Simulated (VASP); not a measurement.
# Cr2O (antifluorite type) (Fm-3m) in VASP: notebook

Cr2O (antifluorite type) is run at these levels: PBE; tasks: single point.

Everything below comes from runs of VASP 6.6.1. Logs are shortened: lines on timing, memory, paths and dates and some standing lists are left out, and cuts for length are marked.

## 1. The cell of the first run

The structure is cubic, space group Fm-3m (No. 225). The conventional cell has a = 4.855 Å, b = 4.855 Å, c = 4.855 Å, α = 90.00°, β = 90.00°, γ = 90.00°. Within 2.8 Å of Cr (site symmetry -43m) lie 4 O at 2.10 Å and 6 Cr at 2.43 Å. O (site symmetry m-3m) has 8 Cr at 2.10 Å within 2.8 Å.

## 2. Single point, PBE

INCAR

```
SYSTEM = Cr2O
ALGO = Normal
EDIFF = 1E-6
ENCUT = 600
GGA = PE
GGA_COMPAT = .False.
ISIF = 2
ISMEAR = -1
LASPH = .True.
LCHARG = .False.
LREAL = .False.
LWAVE = .False.
NBANDS = 22
NELM = 120
PREC = Accurate
SIGMA = 0.06122561905347299
```

KPOINTS

```
k-points
0
Gamma
  13 13 13
  0 0 0
```

POSCAR

```
Cr2O
1.0
    0.0000000000      2.4276465720      2.4276465720
    2.4276465720      0.0000000000      2.4276465720
    2.4276465720      2.4276465720      0.0000000000
Cr O
2 1
Direct
    0.2500000000      0.2500000000      0.2500000000
    0.7500000000      0.7500000000      0.7500000000
    0.0000000000      0.0000000000      0.0000000000
```

Potentials or basis: VASP PAW PBE potentials, release 64 (Cr_pv, O).

Launch:

```
$ cat potpaw_PBE.64/Cr_pv/POTCAR potpaw_PBE.64/O/POTCAR > POTCAR
$ mpirun -np 1 vasp_std > vasp.out
```

OUTCAR:

```text
SYSTEM = Cr2O
   EDIFF = 1E-6
   ENCUT = 600
   GGA = PE
   ISIF = 2
   ISMEAR = -1
   LASPH = .True.
   LREAL = .False.
   NELM = 120
   PREC = Accurate

 ion  position               nearest neighbor table
   1  0.250  0.250  0.250-   3 2.10   3 2.10   3 2.10   3 2.10   2 2.43   2 2.43   2 2.43   2 2.43
                             2 2.43   2 2.43
   2  0.750  0.750  0.750-   3 2.10   3 2.10   3 2.10   3 2.10   1 2.43   1 2.43   1 2.43   1 2.43
                             1 2.43   1 2.43
   3  0.000  0.000  0.000-   2 2.10   2 2.10   2 2.10   1 2.10   1 2.10   1 2.10   2 2.10   1 2.10

  LATTYP: Found a face centered cubic cell.
 ALAT       =     4.8552931440

  Lattice vectors:

 A1 = (   0.0000000000,   2.4276465720,   2.4276465720)
 A2 = (   2.4276465720,   0.0000000000,   2.4276465720)
 A3 = (   2.4276465720,   2.4276465720,   0.0000000000)

Analysis of symmetry for initial positions (statically):
=====================================================================
 Subroutine PRICEL returns:
 Original cell was already a primitive cell.

 Routine SETGRP: Setting up the symmetry group for a
 face centered cubic supercell.

 Subroutine GETGRP returns: Found 48 space group operations
 (whereof 48 operations were pure point group operations)
 out of a pool of 48 trial point group operations.

The static configuration has the point symmetry O_h .

Analysis of symmetry for dynamics (positions and initial velocities):
=====================================================================
 Subroutine PRICEL returns:
 Original cell was already a primitive cell.

 Routine SETGRP: Setting up the symmetry group for a
 face centered cubic supercell.

 Subroutine GETGRP returns: Found 48 space group operations
 (whereof 48 operations were pure point group operations)
 out of a pool of 48 trial point group operations.

The dynamic configuration has the point symmetry O_h .

 Subroutine INISYM returns: Found 48 space group operations
 (whereof 48 operations are pure point group operations),
 and found     1 'primitive' translations

----------------------------------------------------------------------------------------

                                     Primitive cell

  volume of cell :      28.6145

  direct lattice vectors                    reciprocal lattice vectors
     0.000000000  2.427646572  2.427646572    -0.205960788  0.205960788  0.205960788
     2.427646572  0.000000000  2.427646572     0.205960788 -0.205960788  0.205960788
     2.427646572  2.427646572  0.000000000     0.205960788  0.205960788 -0.205960788

  length of vectors
     3.433210707  3.433210707  3.433210707     0.356734549  0.356734549  0.356734549

  position of ions in fractional coordinates (direct lattice)
     0.250000000  0.250000000  0.250000000
     0.750000000  0.750000000  0.750000000
     0.000000000  0.000000000  0.000000000

  ion indices of the primitive-cell ions
   primitive index   ion index
                 1           1
                 2           2
                 3           3

----------------------------------------------------------------------------------------

 KPOINTS: k-points

Automatic generation of k-mesh.
 Grid dimensions read from file:
 generate k-points for:   13   13   13

 Generating k-lattice:

  Cartesian coordinates                     Fractional coordinates (reciprocal lattice)
    -0.015843138  0.015843138  0.015843138     0.076923077  0.000000000  0.000000000
     0.015843138 -0.015843138  0.015843138     0.000000000  0.076923077  0.000000000
     0.015843138  0.015843138 -0.015843138     0.000000000  0.000000000  0.076923077

  Length of vectors
     0.027441119  0.027441119  0.027441119

  Shift w.r.t. Gamma in fractional coordinates (k-lattice)
     0.000000000  0.000000000  0.000000000

 Subroutine IBZKPT returns following result:
 ===========================================

 Found     84 irreducible k-points:

 Following reciprocal coordinates:
            Coordinates               Weight
  0.000000  0.000000  0.000000      1.000000
  0.076923  0.000000  0.000000      8.000000
  0.153846  0.000000  0.000000      8.000000
  0.230769  0.000000  0.000000      8.000000
  0.307692  0.000000  0.000000      8.000000
  0.384615  0.000000  0.000000      8.000000
[... 16 lines left out ...]
  0.384615  0.153846  0.000000     24.000000
  0.461538  0.153846  0.000000     24.000000
 [... further k-points ...]
   k-points           NKPTS =     84   k-points in BZ     NKDIM =     84   number of bands    NBANDS=     22
   number of dos      NEDOS =    301   number of ions     NIONS =      3
   total plane-waves  NPLWV =  21952
   dimension x,y,z NGX =    28 NGY =   28 NGZ =   28
   dimension x,y,z NGXF=    56 NGYF=   56 NGZF=   56
   ions per type =               2   1
   NGX,Y,Z   is equivalent  to a cutoff of  13.56, 13.56, 13.56 a.u.
   NGXF,Y,Z  is equivalent  to a cutoff of  27.12, 27.12, 27.12 a.u.
 SYSTEM =  Cr2O
   PREC   = accura    normal or accurate (medium, high low for compatibility)
   ISTART =      0    job   : 0-new  1-cont  2-samecut
   ICHARG =      2    charge: 1-file 2-atom 10-const
   ISPIN  =      1    spin polarized calculation?
   LNONCOLLINEAR =      F non collinear calculations
   LSORBIT =      F    spin-orbit coupling
   LASPH  =      T    aspherical Exc in radial PAW
   ENCUT  =  600.0 eV  44.10 Ry    6.64 a.u.   6.86  6.86  6.86*2*pi/ulx,y,z
   NELM   =    120;   NELMIN=  2; NELMDL= -5     # of ELM steps
   EDIFF  = 0.1E-05   stopping-criterion for ELM
   LREAL  =      F    real-space projection
   EDIFFG = 0.1E-04   stopping-criterion for IOM
   NSW    =      0    number of steps for IOM
   IBRION =     -1    ionic relax: 0-MD 1-quasi-New 2-CG
   NFREE  =      0    steps in history (QN), initial steepest desc. (CG)
   ISIF   =      2    stress and relaxation
   ISYM   =      2    0-nonsym 1-usesym 2-fastsym
   POTIM  = 0.5000    time-step for ionic-motion
   TEBEG  =    0.0;   TEEND  =   0.0 temperature during run
   PSTRESS=    0.0 pullay stress
   NELECT =      30.0000    total number of electrons
   NUPDOWN=      -1.0000    fix difference up-down
   EMIN   =  10.00;   EMAX   =-10.00  energy-range for DOS
   EFERMI =   0.00;   METHOD = LEGACY
   ISMEAR =    -1;   SIGMA  =   0.06  broadening in eV -4-tet -1-fermi 0-gaus
   EFERMI_NEDOS =   21; number of points for ismear=-14 and -15
   IALGO  =     38    algorithm
   IMIX   =      4    mixing-type and parameters
     AMIX     =   0.40;   BMIX     =  1.00
     AMIX_MAG =   1.60;   BMIX_MAG =  1.00
  volume/ion in A,a.u.               =       9.54        64.37
  Fermi-wavevector in a.u.,A,eV,Ry     =   1.663105  3.142814 37.632623  2.765920
  Thomas-Fermi vector in A             =   2.749880
   LORBIT       =      0    0 simple, 1 ext, 2 COOP (PROOUT), +10 PAW based schemes
   GGA     = PE    functional components
   LHFCALC =     F    Hartree Fock is set to
   AEXX    =    0.0000 exact exchange contribution
   IVDW    =     0    specifies the selected vdW correction
   LEPSILON=     F    determine dielectric tensor
   LRPA    =     F    only Hartree local field effects (RPA)
 non-spin polarized calculation
  energy-cutoff  :      600.00
  volume of cell :       28.61
 maximum number of plane-waves:       969
   NGX = 13   NGY = 13   NGZ = 13

 number of electron      30.0000007 magnetization

 Free energy of the ion-electron system (eV)
  ---------------------------------------------------
  ext. energy  EPLUGINS =         0.00000000
  ---------------------------------------------------
  free energy    TOTEN  =       -23.02293045 eV

  energy without entropy =      -22.97292896  energy(sigma->0) =      -22.99792971

 E-fermi :  11.6442     XC(G=0): -13.5549

 val. band max:       11.6435236510   @ k =  -0.3077   0.2308   0.0000
 cond. band min:      11.6471773685   @ k =  -0.2308   0.3077   0.0769
 fundamental gap:      0.0036537176
 Fermi energy:        11.6442055403

 k-point     1 :       0.0000    0.0000    0.0000
  band No.  band energies     occupation
      1     -31.9749      2.00000
      2     -31.9749      2.00000
      3     -31.9749      2.00000
      4     -31.4103      2.00000
      5     -31.4103      2.00000
      6     -31.4103      2.00000
[... 14 lines left out ...]
     21      14.4866      0.00000
     22      19.1057      0.00000

 k-point     2 :       0.0769    0.0000    0.0000
  band No.  band energies     occupation
      1     -31.9698      2.00000
      2     -31.9675      2.00000
      3     -31.9675      2.00000
      4     -31.4229      2.00000
      5     -31.4194      2.00000
      6     -31.4194      2.00000
[... 14 lines left out ...]
     21      14.3141      0.00000
     22      19.1049      0.00000

 k-point     3 :       0.1538    0.0000    0.0000
  band No.  band energies     occupation
      1     -31.9545      2.00000
      2     -31.9457      2.00000
      3     -31.9457      2.00000
      4     -31.4590      2.00000
      5     -31.4459      2.00000
      6     -31.4459      2.00000
[... 14 lines left out ...]
     21      13.8607      0.00000
     22      19.1041      0.00000

 k-point     4 :       0.2308    0.0000    0.0000
  band No.  band energies     occupation
      1     -31.9290      2.00000
      2     -31.9104      2.00000
      3     -31.9104      2.00000
      4     -31.5138      2.00000
      5     -31.4879      2.00000
      6     -31.4879      2.00000
[... 14 lines left out ...]
     21      13.5039      0.00000
     22      19.0821      0.00000

 k-point     5 :       0.3077    0.0000    0.0000
  band No.  band energies     occupation
      1     -31.8931      2.00000
      2     -31.8630      2.00000
      3     -31.8630      2.00000
      4     -31.5805      2.00000
      5     -31.5423      2.00000
      6     -31.5423      2.00000
[... 14 lines left out ...]
     21      13.5332      0.00000
     22      18.1044      0.00000

 k-point     6 :       0.3846    0.0000    0.0000
  band No.  band energies     occupation
      1     -31.8471      2.00000
      2     -31.8057      2.00000
      3     -31.8057      2.00000
      4     -31.6518      2.00000
      5     -31.6054      2.00000
      6     -31.6054      2.00000
[... 14 lines left out ...]
     21      13.6058      0.00000
     22      17.1813      0.00000

 k-point     7 :       0.4615    0.0000    0.0000
  band No.  band energies     occupation
      1     -31.7931      2.00000
      2     -31.7417      2.00000
      3     -31.7417      2.00000
      4     -31.7200      2.00000
      5     -31.6728      2.00000
      6     -31.6728      2.00000
[... 324 lines left out ...]
      6     -31.3941      2.00000
[... 14 lines left out ...]
     21      14.4649      0.00000
     22      19.1056      0.00000

 k-point    21 :       0.2308    0.1538    0.0000
  band No.  band energies     occupation
      1     -32.0050      2.00000
      2     -32.0031      2.00000
      3     -31.7542      2.00000
      4     -31.6807      2.00000
      5     -31.3980      2.00000
      6     -31.3960      2.00000
[... 14 lines left out ...]
     21      14.3140      0.00000
     22      19.1041      0.00000

 k-point    22 :       0.3077    0.1538    0.0000
  band No.  band energies     occupation
      1     -31.9965      2.00000
      2     -31.9892      2.00000
      3     -31.7688      2.00000
      4     -31.6800      2.00000
      5     -31.4233      2.00000
      6     -31.4162      2.00000
[... 14 lines left out ...]
     21      14.0358      0.00000
     22      19.1004      0.00000

 k-point    23 :       0.3846    0.1538    0.0000
  band No.  band energies     occupation
      1     -31.9745      2.00000
      2     -31.9585      2.00000
      3     -31.8512      2.00000
      4     -31.6065      2.00000
      5     -31.4667      2.00000
      6     -31.4529      2.00000
[... 14 lines left out ...]
     21      13.8396      0.00000
     22      18.4639      0.00000

 k-point    24 :       0.4615    0.1538    0.0000
  band No.  band energies     occupation
      1     -31.9452      2.00000
      2     -31.9157      2.00000
      3     -31.9124      2.00000
      4     -31.5384      2.00000
      5     -31.5226      2.00000
      6     -31.5034      2.00000
[... 14 lines left out ...]
     21      14.3559      0.00000
     22      17.4668      0.00000

 [... further k-points ...]

------------------------ aborting loop because EDIFF is reached ----------------------------------------

  FORCE on cell =-STRESS in cart. coord.  units (eV):
  Direction    XX          YY          ZZ          XY          YZ          ZX
  --------------------------------------------------------------------------------------
  -------------------------------------------------------------------------------------
  Total        2.6490564      2.6490564      2.6490564      0.0000000      0.0000000      0.0000000
  in kB      148.3253581    148.3253581    148.3253581      0.0000000      0.0000000      0.0000000
  external PRESSURE =     148.3253581 kB  Pullay stress =       0.0000000 kB

 VOLUME and BASIS-vectors are now :
 -----------------------------------------------------------------------------
  energy-cutoff  :      600.00
  volume of cell :       28.61
      direct lattice vectors                 reciprocal lattice vectors
     0.000000000  2.427646572  2.427646572    -0.205960788  0.205960788  0.205960788
     2.427646572  0.000000000  2.427646572     0.205960788 -0.205960788  0.205960788
     2.427646572  2.427646572  0.000000000     0.205960788  0.205960788 -0.205960788

 POSITION                                       TOTAL-FORCE (eV/Angst)
 -----------------------------------------------------------------------------------
      1.21382      1.21382      1.21382         0.000000      0.000000      0.000000
      3.64147      3.64147      3.64147        -0.000000     -0.000000     -0.000000
      0.00000      0.00000      0.00000         0.000000      0.000000     -0.000000
 -----------------------------------------------------------------------------------
    total drift:                                0.000000      0.000000      0.000000

  FREE ENERGIE OF THE ION-ELECTRON SYSTEM (eV)
  ---------------------------------------------------
  free  energy   TOTEN  =       -23.0229304470 eV

  energy  without entropy=      -22.9729289636  energy(sigma->0) =      -22.99792971
```

It took 36 s on 1 thread of AMD EPYC 9R45 (Zen 5), shared host; peak memory 0.17 GiB.

What came out:

```yaml
Free_energy: -23.0229 eV
Pressure: 14.8 GPa
Band_gap_on_the_k_mesh: zero (bands 15 and 16 overlap by 1.14 eV)
```

Levels at points of the mesh, in eV from the Fermi level:
| k point | band 11 | band 12 | band 13 | band 14 | band 15 | band 16 | band 17 | band 18 | band 19 | band 20 |
| --- | --- | --- | --- | --- | --- | --- | --- | --- | --- | --- |
| (0.00, 0.00, 0.00) | -3.71 | -3.71 | -3.28 | 0.77 | 0.78 | 0.78 | 1.50 | 1.50 | 1.50 | 2.84 |

Caveat: the cell stands under pressure; the run has no spin polarisation. Spin polarisation is off, so any magnetic state and its effect on volume and gap are missing.

## 3. Single point, PBE

INCAR

```
PREC     = Accurate       # precision mode
ENCUT    = 600            # plane-wave cutoff, eV
EDIFF    = 1E-6           # SCF threshold, eV
ISMEAR   = -1             # smearing method
SIGMA    = 0.06122561905347299 # smearing width, eV
LREAL    = False          # projectors in reciprocal space
LASPH    = True           # aspherical terms in the spheres
NELM     = 120            # most SCF steps
ALGO     = Normal         # electronic algorithm
ISIF     = 2              # what is computed and relaxed
LWAVE    = False          # write WAVECAR
LCHARG   = False          # write CHGCAR
GGA      = PE             # functional
NBANDS   = 22             # bands
GGA_COMPAT= False
```

KPOINTS

```
Automatic mesh
0
Gamma
  13 13 13
```

POSCAR is that of step 2.

Potentials or basis: VASP PAW PBE potentials, release 64 (Cr_pv, O).

Launch:

```
$ cat potpaw_PBE.64/Cr_pv/POTCAR potpaw_PBE.64/O/POTCAR > POTCAR
$ mpirun -np 1 vasp_std > vasp.out
```

Run time: 37 s. Hardware: 1 thread of AMD EPYC 9R45 (Zen 5), shared host; peak memory 0.16 GiB.

Results (log left out):

```
Free energy            : -23.0229 eV
Pressure               : 14.8 GPa
Band gap on the k mesh : zero (bands 15 and 16 overlap by 1.14 eV)
```

Levels at points of the mesh, in eV from the Fermi level:
| k point | band 13 | band 14 | band 15 | band 16 | band 17 | band 18 |
| --- | --- | --- | --- | --- | --- | --- |
| (0.00, 0.00, 0.00) | -3.28 | 0.77 | 0.78 | 0.78 | 1.50 | 1.50 |

Caveat: the cell stands under pressure; the run has no spin polarisation.
